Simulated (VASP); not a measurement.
# HgH2 (Hg(H)2) in VASP: further runs

The runs below take HgH2 (Hg(H)2) through single point, with PBE.

All numbers are computed with VASP 6.6.1; they aren't measurements. Logs are shortened: lines on timing, memory, paths and dates and some standing lists are left out, and cuts for length are marked.

## Step 1: The cell of the first run

The cell holds a molecule in a box, 3 atoms: a = 9.000 Å, b = 9.000 Å, c = 12.310 Å, α = 90.00°, β = 90.00°, γ = 90.00°.

## Step 2: Single point, PBE

File INCAR:

```
SYSTEM = HgH2
PREC = Accurate ; ENCUT = 520
EDIFF = 1E-6 ; ISMEAR = 0
SIGMA = 0.01 ; LREAL = .FALSE.
LASPH = .TRUE. ; NELM = 60
ALGO = Normal ; ISIF = 2
LWAVE = .FALSE. ; LCHARG = .FALSE.
GGA = PE ; NBANDS = 14
```

File KPOINTS:

```
Automatic mesh
0
G
  1 1 1
  0 0 0
```

File POSCAR:

```
HgH2
1.0
    9.0000000000      0.0000000000      0.0000000000
    0.0000000000      9.0000000000      0.0000000000
    0.0000000000      0.0000000000     12.3100000000
Hg H
1 2
Direct
    0.5000000000      0.5000000000      0.5000991100
    0.5000000000      0.5000000000      0.6346417500
    0.5000000000      0.5000000000      0.3655564600
```

Potentials or basis: VASP PAW PBE potentials, release 64 (Hg, H).

Run with:

```console
cat potpaw_PBE.64/Hg/POTCAR potpaw_PBE.64/H/POTCAR > POTCAR
mpirun -np 1 vasp_gam > vasp.out
```

OUTCAR:

```text
SYSTEM = HgH2
   PREC = Accurate
   ENCUT = 520
   EDIFF = 1E-6
   ISMEAR = 0
   LREAL = .FALSE.
   LASPH = .TRUE.
   NELM = 60
   ISIF = 2
   GGA = PE

 ion  position               nearest neighbor table
   1  0.500  0.500  0.500-   2 1.66   3 1.66
   2  0.500  0.500  0.635-   1 1.66
   3  0.500  0.500  0.366-   1 1.66

  LATTYP: Found a simple tetragonal cell.
 ALAT       =     9.0000000000
 C/A-ratio  =     1.3677777778

  Lattice vectors:

 A1 = (   9.0000000000,   0.0000000000,   0.0000000000)
 A2 = (   0.0000000000,   9.0000000000,   0.0000000000)
 A3 = (   0.0000000000,   0.0000000000,  12.3100000000)

Analysis of symmetry for initial positions (statically):
=====================================================================
 Subroutine PRICEL returns:
 Original cell was already a primitive cell.

 Routine SETGRP: Setting up the symmetry group for a
 simple tetragonal supercell.

 Subroutine GETGRP returns: Found 16 space group operations
 (whereof  8 operations were pure point group operations)
 out of a pool of 16 trial point group operations.

The static configuration has the point symmetry C_4v.
 The point group associated with its full space group is D_4h.

Analysis of symmetry for dynamics (positions and initial velocities):
=====================================================================
 Subroutine PRICEL returns:
 Original cell was already a primitive cell.

 Routine SETGRP: Setting up the symmetry group for a
 simple tetragonal supercell.

 Subroutine GETGRP returns: Found 16 space group operations
 (whereof  8 operations were pure point group operations)
 out of a pool of 16 trial point group operations.

The dynamic configuration has the point symmetry C_4v.
 The point group associated with its full space group is D_4h.

 Subroutine INISYM returns: Found 16 space group operations
 (whereof  8 operations are pure point group operations),
 and found     1 'primitive' translations

----------------------------------------------------------------------------------------

                                     Primitive cell

  volume of cell :     997.1100

  direct lattice vectors                    reciprocal lattice vectors
     9.000000000  0.000000000  0.000000000     0.111111111  0.000000000  0.000000000
     0.000000000  9.000000000  0.000000000     0.000000000  0.111111111  0.000000000
     0.000000000  0.000000000 12.310000000     0.000000000  0.000000000  0.081234768

  length of vectors
[... 62 lines left out ...]
   EDIFFG = 0.1E-04   stopping-criterion for IOM
   NSW    =      0    number of steps for IOM
   IBRION =     -1    ionic relax: 0-MD 1-quasi-New 2-CG
   NFREE  =      0    steps in history (QN), initial steepest desc. (CG)
   ISIF   =      2    stress and relaxation
   ISYM   =      2    0-nonsym 1-usesym 2-fastsym
   POTIM  = 0.5000    time-step for ionic-motion
   TEBEG  =    0.0;   TEEND  =   0.0 temperature during run
   PSTRESS=    0.0 pullay stress
   NELECT =      14.0000    total number of electrons
   NUPDOWN=      -1.0000    fix difference up-down
   EMIN   =  10.00;   EMAX   =-10.00  energy-range for DOS
   EFERMI =   0.00;   METHOD = LEGACY
   ISMEAR =     0;   SIGMA  =   0.01  broadening in eV -4-tet -1-fermi 0-gaus
   EFERMI_NEDOS =   21; number of points for ismear=-14 and -15
   IALGO  =     38    algorithm
   IMIX   =      4    mixing-type and parameters
     AMIX     =   0.40;   BMIX     =  1.00
     AMIX_MAG =   1.60;   BMIX_MAG =  1.00
  volume/ion in A,a.u.               =     332.37      2242.94
  Fermi-wavevector in a.u.,A,eV,Ry     =   0.394945  0.746338  2.122257  0.155981
  Thomas-Fermi vector in A             =   1.340054
   LORBIT       =      0    0 simple, 1 ext, 2 COOP (PROOUT), +10 PAW based schemes
   GGA     = PE    functional components
   LHFCALC =     F    Hartree Fock is set to
   AEXX    =    0.0000 exact exchange contribution
   IVDW    =     0    specifies the selected vdW correction
   LEPSILON=     F    determine dielectric tensor
   LRPA    =     F    only Hartree local field effects (RPA)
 non-spin polarized calculation
 Gauss-broadening in eV      SIGMA  =   0.01
  energy-cutoff  :      520.00
  volume of cell :      997.11
 maximum number of plane-waves:     13449
 NGX is ok and might be reduce to    70
   NGX = 33   NGY = 33   NGZ = 45

 number of electron      13.9999998 magnetization

 Free energy of the ion-electron system (eV)
  ---------------------------------------------------
  ext. energy  EPLUGINS =         0.00000000
  ---------------------------------------------------
  free energy    TOTEN  =        -5.87249707 eV

  energy without entropy =       -5.87249707  energy(sigma->0) =       -5.87249707

 E-fermi :  -6.6884     XC(G=0):  -0.9644

 val. band max:       -6.7692251024   @ k =   0.0000   0.0000   0.0000
 cond. band min:      -1.2280583658   @ k =   0.0000   0.0000   0.0000
 fundamental gap:      5.5411667367
 Fermi energy:        -6.6883876489

 k-point     1 :       0.0000    0.0000    0.0000
  band No.  band energies     occupation
      1     -12.7374      2.00000
      2     -10.9680      2.00000
      3     -10.9680      2.00000
      4     -10.8282      2.00000
      5     -10.8282      2.00000
      6      -8.5921      2.00000
      7      -6.7692      2.00000
      8      -1.2281      0.00000
      9      -1.2281      0.00000
     10      -0.2981      0.00000
     11       0.0333      0.00000
     12       0.7536      0.00000
     13       1.1168      0.00000
     14       1.2893      0.00000

------------------------ aborting loop because EDIFF is reached ----------------------------------------

  FORCE on cell =-STRESS in cart. coord.  units (eV):
  Direction    XX          YY          ZZ          XY          YZ          ZX
  --------------------------------------------------------------------------------------
  -------------------------------------------------------------------------------------
  Total       -0.0444541     -0.0444541      0.2573794      0.0000000      0.0000000      0.0000000
  in kB       -0.0714298     -0.0714298      0.4135627      0.0000000      0.0000000      0.0000000
  external PRESSURE =       0.0902344 kB  Pullay stress =       0.0000000 kB

 VOLUME and BASIS-vectors are now :
 -----------------------------------------------------------------------------
  energy-cutoff  :      520.00
  volume of cell :      997.11
      direct lattice vectors                 reciprocal lattice vectors
     9.000000000  0.000000000  0.000000000     0.111111111  0.000000000  0.000000000
     0.000000000  9.000000000  0.000000000     0.000000000  0.111111111  0.000000000
     0.000000000  0.000000000 12.310000000     0.000000000  0.000000000  0.081234768

 POSITION                                       TOTAL-FORCE (eV/Angst)
 -----------------------------------------------------------------------------------
      4.50000      4.50000      6.15622         0.000000      0.000000     -0.000000
      4.50000      4.50000      7.81244         0.000000     -0.000000      0.087849
      4.50000      4.50000      4.50000         0.000000     -0.000000     -0.087849
 -----------------------------------------------------------------------------------
    total drift:                                0.000000      0.000000      0.000001

  FREE ENERGIE OF THE ION-ELECTRON SYSTEM (eV)
  ---------------------------------------------------
  free  energy   TOTEN  =        -5.8724970706 eV

  energy  without entropy=       -5.8724970706  energy(sigma->0) =       -5.87249707
```

OSZICAR:

```text
N       E                     dE             d eps       ncg     rms          rms(c)
DAV:   1     0.114887247085E+03    0.11489E+03   -0.34699E+03    28   0.590E+02
DAV:   2     0.830320951643E+01   -0.10658E+03   -0.10152E+03    50   0.120E+02
DAV:   3    -0.647573495064E+01   -0.14779E+02   -0.14731E+02    40   0.668E+01
DAV:   4    -0.672391638647E+01   -0.24818E+00   -0.24814E+00    28   0.108E+01
DAV:   5    -0.672543604915E+01   -0.15197E-02   -0.15196E-02    34   0.670E-01    0.763E+00
DAV:   6    -0.604367514133E+01    0.68176E+00   -0.93827E-01    28   0.814E+00    0.329E+00
DAV:   7    -0.587625724147E+01    0.16742E+00   -0.38251E-01    28   0.311E+00    0.868E-01
DAV:   8    -0.586528565461E+01    0.10972E-01   -0.45002E-02    28   0.163E+00    0.380E-01
DAV:   9    -0.586596712437E+01   -0.68147E-03   -0.14070E-03    28   0.229E-01    0.232E-01
DAV:  10    -0.586769493320E+01   -0.17278E-02   -0.13861E-03    28   0.200E-01    0.480E-02
DAV:  11    -0.586847406083E+01   -0.77913E-03   -0.15494E-04    28   0.657E-02    0.280E-02
DAV:  12    -0.587102722497E+01   -0.25532E-02   -0.45962E-04    28   0.698E-02    0.154E-02
DAV:  13    -0.587184100139E+01   -0.81378E-03   -0.70983E-05    28   0.305E-02    0.974E-03
DAV:  14    -0.587233484076E+01   -0.49384E-03   -0.87476E-05    28   0.274E-02    0.642E-03
DAV:  15    -0.587246687131E+01   -0.13203E-03   -0.17348E-05    28   0.116E-02    0.398E-03
DAV:  16    -0.587249137652E+01   -0.24505E-04   -0.64445E-06    28   0.706E-03    0.285E-03
DAV:  17    -0.587249666983E+01   -0.52933E-05   -0.11206E-06    28   0.367E-03    0.151E-03
DAV:  18    -0.587249707058E+01   -0.40075E-06   -0.10599E-07    28   0.105E-03
   1 F= -.58724971E+01 E0= -.58724971E+01  d E =-.235294E-30
```

It took 48 s on 1 thread of AMD EPYC 7R13 (Zen 3), shared host; peak memory 0.8 GiB.

Results:

| Property | Result |
| --- | --- |
| Free energy | -5.8725 eV |
| Largest force | 0.088 eV/Å |
| Gap between the frontier levels | 5.54 eV |

Forces on the atoms (eV/Å):
```
Hg   0.000  0.000  0.000
H    0.000  0.000  0.088
H    0.000  0.000 -0.088
```

Levels at points of the mesh, in eV from the valence-band top:
```tsv
k point	band 5	band 6	band 7	band 8	band 9	band 10
(0.00, 0.00, 0.00)	-4.06	-1.82	0.00	5.54	5.54	6.47
```

Caveat: spin-orbit coupling is left out, which moves the levels of the heavy elements.

## Step 3: Single point, PBE, non-collinear spin, zero start, spin-orbit coupling

File INCAR:

```
  ALGO = Normal
  EDIFF = 1E-6
  ENCUT = 520
  GGA = PE
  GGA_COMPAT = False
  ISIF = 2
  ISMEAR = 0
  LASPH = True
  LCHARG = False
  LNONCOLLINEAR = True
  LORBIT = 11
  LORBMOM = True
  LREAL = False
  LSORBIT = True
  LWAVE = False
  MAGMOM = 0 0 0 0 0 0 0 0 0
  NBANDS = 27
  NELM = 150
  PREC = Accurate
  SIGMA = 0.01
```

File KPOINTS:

```
k-points
0
Gamma
  1 1 1
```

POSCAR is that of step 2.

Potentials or basis: VASP PAW PBE potentials, release 64 (Hg, H).

Run with:

```console
cat potpaw_PBE.64/Hg/POTCAR potpaw_PBE.64/H/POTCAR > POTCAR
mpirun -np 1 vasp_ncl > vasp.out
```

Run time: 6.5 min. Hardware: 1 thread of AMD EPYC 7R13 (Zen 3), shared host; peak memory 2.4 GiB.

The run converged. Its results:

```
Free energy                                           : -6.1751 eV
Net moment                                            : 0.00 μB per cell
Valence electrons inside the program's atomic spheres : Hg 10.62; H 0.54
```

Moments on the atoms (μB; x, y, z):
```
Hg  0.00 0.00 0.00
H   0.00 0.00 0.00
H   0.00 0.00 0.00
```

## Step 4: Single point, PBE

File INCAR:

```
SYSTEM = HgH2
PREC = Accurate ; ENCUT = 410
EDIFF = 1E-6 ; ISMEAR = 0
SIGMA = 0.01 ; LREAL = .FALSE.
LASPH = .TRUE. ; NELM = 120
ALGO = Normal ; ISIF = 2
LWAVE = .FALSE. ; LCHARG = .FALSE.
GGA = PE ; NBANDS = 18
GGA_COMPAT = .FALSE. ; NELMDL = -8
```

File KPOINTS:

```
Automatic mesh
0
G
  1 1 1
  0 0 0
```

POSCAR is that of step 3.

Potentials or basis: VASP PAW PBE potentials, release 64 (Hg_sv_GW, H).

Run with:

```console
cat potpaw_PBE.64/Hg_sv_GW/POTCAR potpaw_PBE.64/H/POTCAR > POTCAR
mpirun -np 1 vasp_gam > vasp.out
```

Wall time 40 s (1 thread of Intel Xeon Platinum 8375C at 2.90GHz (Ice Lake), shared host); peak memory 0.61 GiB.

The run converged. Its results:

```
Free energy                     : -5.9051 eV
Largest force                   : 0.013 eV/Å
Gap between the frontier levels : 5.54 eV
```

Forces on the atoms (eV/Å):
```
Hg   0.000  0.000  0.000
H    0.000  0.000 -0.013
H    0.000  0.000  0.013
```

Levels at points of the mesh, in eV from the valence-band top:
```csv
k point,band 7,band 8,band 9,band 10,band 11,band 12,band 13,band 14,band 15,band 16
"(0.00, 0.00, 0.00)",-4.18,-4.05,-4.05,-1.81,0.00,5.54,5.54,6.47,6.80,7.50
```

Caveat: spin-orbit coupling is left out, which moves the levels of the heavy elements.

## Step 5: Summary

```tsv
potentials or basis	spin	cutoff (eV)	second run	gap on the mesh (eV)	largest force (eV/Å)
VASP PAW PBE potentials, release 64 (Hg, H)	off	520	-	5.54	0.09
VASP PAW PBE potentials, release 64 (Hg, H)	non-collinear, zero start, SOC	520	-	-	-
VASP PAW PBE potentials, release 64 (Hg_sv_GW, H)	off	410	valence_matched	5.54	0.01
```

Alike in all rows: task single point; level PBE; cell as given; k mesh 1 × 1 × 1; smearing gaussian 0.01 eV.

Caveats: spin-orbit coupling is left out, which moves the levels of the heavy elements (some runs).

Absolute energies hang on the potentials; compare differences alone.
